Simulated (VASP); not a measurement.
Here is a VASP 6.6.1 calculation.

POSCAR

```
ScAlN2
1.0
    3.3222976093      0.0000000000      0.0000000000
   -1.6611488047      2.8771941286      0.0000000000
    0.0000000000      0.0000000000      5.1666431187
Al Sc N
1 1 2
Direct
    0.3333333333      0.6666666667     -0.0010057902
    0.6666666667      0.3333333333      0.4856997081
    0.3333333333      0.6666666667      0.3620601104
    0.6666666667      0.3333333333      0.9032459717
```

The input INCAR.step1:

```
SYSTEM = ScAlN2
PREC = Accurate
ENCUT = 500
EDIFF = 1E-8
ISMEAR = 0
SIGMA = 0.01
LREAL = .FALSE.
LASPH = .TRUE.
NELM = 60
ALGO = Normal
LWAVE = .TRUE.
LCHARG = .FALSE.
GGA = PE
```

Contents of INCAR.step2:

```
SYSTEM = ScAlN2
PREC = Accurate
ENCUT = 500
EDIFF = 1E-8
ISMEAR = 0
SIGMA = 0.01
LREAL = .FALSE.
LASPH = .TRUE.
NELM = 1
ALGO = Exact
LWAVE = .TRUE.
LCHARG = .FALSE.
GGA = PE
NBANDS = 537
LOPTICS = .TRUE.
ISTART = 1
```

Contents of INCAR.step3:

```
SYSTEM = ScAlN2
PREC = Accurate
ENCUT = 500
EDIFF = 1E-8
ISMEAR = 0
SIGMA = 0.01
LREAL = .FALSE.
LASPH = .TRUE.
ALGO = EVGW0
LWAVE = .FALSE.
LCHARG = .FALSE.
GGA = PE
NELMGW = 1
NBANDS = 537
ENCUTGW = 200
NOMEGA = 48
PRECFOCK = Fast
ISTART = 1
NBANDSGW = 20
```

Contents of KPOINTS:

```
Automatic mesh
0
G
  6 6 4
  0 0 0
```

Potentials or basis: VASP PAW PBE potentials, release 64 (Al_GW, Sc_sv_GW, N_GW).

Launch:

```sh
$ cat potpaw_PBE.64/Al_GW/POTCAR potpaw_PBE.64/Sc_sv_GW/POTCAR potpaw_PBE.64/N_GW/POTCAR > POTCAR
$ cp INCAR.step1 INCAR
$ mpirun -np 1 vasp_std > vasp.out
$ cp INCAR.step2 INCAR
$ mpirun -np 1 vasp_std > vasp.out
$ cp INCAR.step3 INCAR
$ mpirun -np 1 vasp_std > vasp.out
```

Task: What does it give for the quasiparticle gap?

Result: 4.29 eV.

Task: What does it give for the least direct quasiparticle gap?

Result: 4.67 eV.

Task: Estimate the least direct gap of the starting levels on the mesh.

Result: 3.21 eV.

Caveat: the k points lie up to 0.36 Å⁻¹ apart; bands, screening cutoff and mesh are small and nothing is extrapolated, so the quasiparticle values aren't converged.

Time and hardware: the VASP run behind this (4 atoms in its input) took 2.3 h (wall time) on one MPI rank of Intel Xeon 6975P-C (Granite Rapids). The host was shared with other jobs.
